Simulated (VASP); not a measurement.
Write the native input for VASP 6.6.1 that does the following.

* Task: single point
* Functional: PBE
* Potentials or basis: VASP PAW PBE potentials, release 64 (Cm, As)
* Cutoff: 500 eV
* k mesh: 6 × 6 × 6
* Occupations: gaussian, width 0.05 eV
* Spin: collinear spin
* Starting moments: [7.5, 7.5, -0.22, -0.22] μB
* Hubbard terms: Cm f U = 4.0 eV
* Dipole correction: no
* Further INCAR settings: ALGO = Normal; EDIFF = 1e-06; NBANDS = 35

The structure of CmAs lies in POSCAR:

```
CmAs
1.0
    4.1635922735      0.0000000000      0.0000000000
    0.0000000000      4.1635922735      0.0000000000
    0.0000000000      0.0000000000      7.8996878421
Cm As
2 2
Direct
    0.0000000000      0.5000000000      0.0000000000
    0.5000000000      0.0000000000      0.5000000000
    0.0000000000      0.0000000000      0.2500000000
    0.0000000000      0.0000000000      0.7500000000
```

The input as run:

INCAR

```
SYSTEM = CmAs
ALGO     = Normal         ! electronic algorithm
EDIFF    = 1E-6           ! SCF threshold, eV
ENCUT    = 500            ! plane-wave cutoff, eV
GGA      = PE             ! functional
GGA_COMPAT= .False.      
ISIF     = 2              ! what is computed and relaxed
ISMEAR   = 0              ! smearing method
ISPIN    = 2              ! spin polarisation
LASPH    = .True.         ! aspherical terms in the spheres
LCHARG   = .False.        ! write CHGCAR
LDAU     = .True.         ! DFT+U
LDAUJ    = 0 0          
LDAUL    = 3 -1           ! shell
LDAUPRINT= 1            
LDAUTYPE = 2            
LDAUU    = 4 0            ! U, eV
LMAXMIX  = 6              ! l up to which the mixer works
LORBIT   = 11             ! projections on sites
LREAL    = .False.        ! projectors in reciprocal space
LWAVE    = .False.        ! write WAVECAR
MAGMOM   = 7.5 7.5 -0.22 -0.22 ! initial moments
NBANDS   = 35             ! bands
NELM     = 200            ! most SCF steps
PREC     = Accurate       ! precision mode
SIGMA    = 0.05           ! smearing width, eV
```

KPOINTS

```
k-points
0
Gamma
  6 6 6
  0 0 0
```

Potentials or basis: VASP PAW PBE potentials, release 64 (Cm, As).

The run is started by

```console
$ cat potpaw_PBE.64/Cm/POTCAR potpaw_PBE.64/As/POTCAR > POTCAR
$ mpirun -np 1 vasp_std > vasp.out
```

It gave:

| Quantity | Value |
| --- | --- |
| Pressure | 0.8 GPa |
| Net moment | 14.12 μB per cell |
| Site moments | Cm +6.95; As -0.16 μB |
| Valence electrons inside the program's atomic spheres | Cm 16.12; As 2.84 |

Caveat: the magnetic or orbital state may not be the lowest; the U is typed as a test and isn't derived for this compound.

Run time: 34 min on 1 thread of Intel Xeon 8259CL, on a shared host, peak memory 0.47 GiB.
